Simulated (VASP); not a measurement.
# CdS (P3m1) in VASP: settings compared, part 2 of 2

VASP 6.6.1. The steps go on from the part before.

### Step 3. Dielectric tensor, PBEsol

Input file INCAR:

```
SYSTEM = CdS
PREC = Accurate
ENCUT = 520
EDIFF = 1E-8
ISMEAR = 0
SIGMA = 0.01
LREAL = .False.
LASPH = .True.
NELM = 60
ALGO = Normal
ISIF = 2
LWAVE = .False.
LCHARG = .False.
GGA = PS
LEPSILON = .True.
```

Input file KPOINTS:

```
regular mesh
0
Gamma
  7 7 5
  0 0 0
```

Input file POSCAR:

```
CdS
1.0
    4.2611695877      0.0000000000      0.0000000000
   -2.1305847939      3.6902811128      0.0000000000
    0.0000000000      0.0000000000      5.8041729400
Cd S
1 1
Direct
    0.0000000000      0.0000000000      0.4426919200
    0.6666666667      0.3333333333      0.4343080800
```

Potentials or basis: VASP PAW PBE potentials, release 64 (Cd, S).

Command:

```console
$ cat potpaw_PBE.64/Cd/POTCAR potpaw_PBE.64/S/POTCAR > POTCAR
$ mpirun -np 1 vasp_std > vasp.out
```

OUTCAR:

```text
SYSTEM = CdS
   PREC = Accurate
   ENCUT = 520
   EDIFF = 1E-8
   ISMEAR = 0
   LREAL = .False.
   LASPH = .True.
   NELM = 60
   ISIF = 2
   GGA = PS
   LEPSILON = .True.

 ion  position               nearest neighbor table
   1  0.000  0.000  0.443-   2 2.46   2 2.46   2 2.46
   2  0.667  0.333  0.434-   1 2.46   1 2.46   1 2.46

  LATTYP: Found a hexagonal cell.
 ALAT       =     4.2611695877
 C/A-ratio  =     1.3621079426

  Lattice vectors:

 A1 = (   4.2611695877,   0.0000000000,   0.0000000000)
 A2 = (  -2.1305847939,   3.6902811128,   0.0000000000)
 A3 = (   0.0000000000,   0.0000000000,   5.8041729400)

Analysis of symmetry for initial positions (statically):
=====================================================================
 Subroutine PRICEL returns:
 Original cell was already a primitive cell.

 Routine SETGRP: Setting up the symmetry group for a
 hexagonal supercell.

[... 603 lines left out ...]
--------------------------------------- Ionic step        3  -------------------------------------------

 Free energy of the ion-electron system (eV)
  ---------------------------------------------------
  ---------------------------------------------------
  free energy    TOTEN  =        -0.25301612 eV

  energy without entropy =       -0.25301612

------------------------ aborting loop because EDIFF is reached ----------------------------------------

 PIEZOELECTRIC TENSOR FIELD DIRECTION 3  (e Angst)
 -----------------------------------------------------------------------------
     0.01338 -0.00000  0.00000           (  0.00354 -0.00000 -0.00000)
    -0.00000  0.01338  0.00000           ( -0.00000  0.00354  0.00000)
    -0.00000 -0.00000 -0.00889           ( -0.00000  0.00000  0.00552)

 PIEZOELECTRIC TENSOR FIELD DIRECTION 3  (C/m^2)
 -----------------------------------------------------------------------------
     0.00235 -0.00000  0.00000
    -0.00000  0.00235  0.00000
    -0.00000 -0.00000 -0.00156

 MACROSCOPIC STATIC DIELECTRIC TENSOR (including local field effects in DFT)
 ------------------------------------------------------
           5.956636    -0.000000     0.000000
          -0.000000     5.956636    -0.000000
          -0.000000     0.000000     1.851264
 ------------------------------------------------------

 PIEZOELECTRIC TENSOR (including local field effects)  for field in x, y, z        (e  Angst)
          XX          YY          ZZ          XY          YZ          ZX
  --------------------------------------------------------------------------------
  x     0.00000    -0.00000     0.00000    -2.29742    -0.00000     0.11105
  y    -2.29742     2.29742     0.00000    -0.00000     0.11105    -0.00000
  z     0.01338     0.01338    -0.00889    -0.00000    -0.00000    -0.00000

 PIEZOELECTRIC TENSOR (including local field effects)  for field in x, y, z        (C/m^2)
          XX          YY          ZZ          XY          YZ          ZX
  --------------------------------------------------------------------------------
  x     0.00000    -0.00000     0.00000    -0.40329    -0.00000     0.01949
  y    -0.40329     0.40329     0.00000    -0.00000     0.01949    -0.00000
  z     0.00235     0.00235    -0.00156    -0.00000    -0.00000    -0.00000

 BORN EFFECTIVE CHARGES (including local field effects) (in |e|, cummulative output)
 ---------------------------------------------------------------------------------
 ion    1
    1     2.81324    -0.00000    -0.00000
    2    -0.00000     2.81324    -0.00000
    3     0.00000     0.00000     0.44942
 ion    2
    1    -2.81324     0.00000     0.00000
    2     0.00000    -2.81324     0.00000
    3    -0.00000     0.00000    -0.44942
```

OSZICAR:

```text
N       E                     dE             d eps       ncg     rms          rms(c)
DAV:   1     0.109634917464E+03    0.10963E+03   -0.79684E+03   832   0.115E+03
DAV:   2    -0.377190323006E-01   -0.10967E+03   -0.10470E+03   957   0.273E+02
[... 12 lines left out ...]
RMM:   9    -0.253032686243E+00   -0.17087E-03   -0.68150E-06  1367   0.141E-02    0.188E-03
RMM:  10    -0.253017036869E+00    0.15649E-04   -0.73501E-07  1399   0.446E-03    0.635E-04
RMM:  11    -0.253022763638E+00   -0.57268E-05   -0.24806E-07  1378   0.171E-03    0.306E-04
RMM:  12    -0.253018014367E+00    0.47493E-05   -0.40908E-07  1269   0.424E-04    0.110E-04
RMM:  13    -0.253017308042E+00    0.70632E-06   -0.37916E-08  1163   0.266E-04    0.307E-05
RMM:  14    -0.253016956550E+00    0.35149E-06    0.26639E-07   802   0.757E-05    0.213E-05
RMM:  15    -0.253016118091E+00    0.83846E-06    0.13548E-07   675   0.711E-05    0.331E-06
```

Wall time 7.8 min (1 thread of Oxide Virtual Turin-like, shared host); peak memory 0.45 GiB.

What came out:

```
Band gap on the k mesh                  : 1.42 eV
Electronic dielectric tensor (diagonal) : 5.96, 5.96, 1.85
Born charges (mean of the diagonal)     : Cd +2.03; S -2.03 e
```

Levels at points of the mesh, in eV from the valence-band top:
```tsv
k point	band 6	band 7	band 8	band 9	band 10	band 11	band 12	band 13
(0.00, 0.00, 0.00)	-6.90	-1.05	0.00	0.00	1.42	5.68	6.85	6.85
```

Electronic dielectric tensor:
```
5.96 0.00 0.00
0.00 5.96 0.00
0.00 0.00 1.85
```

Born effective charge tensors (e):
atom 1, Cd
```
2.81 0.00 0.00
0.00 2.81 0.00
0.00 0.00 0.45
```
atom 2, S
```
-2.81  0.00  0.00
 0.00 -2.81  0.00
 0.00  0.00 -0.45
```

Caveat: the PAW data sets were made with another functional, which shifts forces and pressure a little.

### Step 4. Elastic constants, PBEsol

Input file INCAR:

```
SYSTEM = CdS
ALGO = Normal
EDIFF = 1E-8
ENCUT = 600
GGA = PS
IBRION = 6
ISIF = 3
ISMEAR = 0
LASPH = .True.
LCHARG = .False.
LREAL = .False.
LWAVE = .False.
NBANDS = 16
NELM = 100
NFREE = 2
NSW = 1
POTIM = 0.015
PREC = Accurate
SIGMA = 0.01
```

Input file KPOINTS:

```
k-points
0
Gamma
  5 5 4
  0 0 0
```

POSCAR is that of step 3.

Command:

```console
$ cat potpaw_PBE.64/Cd/POTCAR potpaw_PBE.64/S/POTCAR > POTCAR
$ mpirun -np 1 vasp_std > vasp.out
```

Wall time 15 min (1 thread of Oxide Virtual Turin-like, shared host); peak memory 0.35 GiB.

It converged, with:

* Voigt bulk modulus: 25 GPa
* Highest phonon frequency at Γ, LO-TO splitting left out: 281 cm⁻¹

Phonon frequencies in cm⁻¹ (negative: imaginary):
| q point | frequencies |
| --- | --- |
| (0.000, 0.000, 0.000) | 0 0 0 56 281 281 |

Elastic tensor in Voigt notation (GPa, in the Cartesian axes of the cell as first typed):
```
75 41 -1  0  0  0
41 75 -1  0  0  0
-1 -1  0  0  0  0
 0  0  0  1  0  0
 0  0  0  0  1  0
 0  0  0  0  0 17
```

Clamped-ion elastic tensor (GPa):
```
91 27 -1 -1  0  0
27 91 -1  1  0  0
-1 -1  0  0  0  0
-1  1  0  1  0  0
 0  0  0  0  1 -1
 0  0  0  0 -1 32
```

Note on the elastic constants: the pressures along x, y and z are −2.0, −2.0 and −0.03 GPa, from the first "in kB" line of OUTCAR. With IBRION = 6, VASP's tables follow a convention in which the nine constants of the upper-left block (C11, C12, …, C33) lack the cell's pressure, while stability, moduli and sound speeds follow from the slopes of stress against strain, which include it. So each of those nine had the mean of the pressures along its two axes added, and the others, such as C44, are unchanged. For a stress that isn't hydrostatic this is approximate, and the constants may still be off by about 1.9 GPa. That makes C11 75 GPa in place of 77, and the Voigt bulk modulus 25 GPa in place of 27.

Caveat: the cell is under stress, which shifts elastic constants; the PAW data sets were made with another functional, which shifts forces and pressure a little.
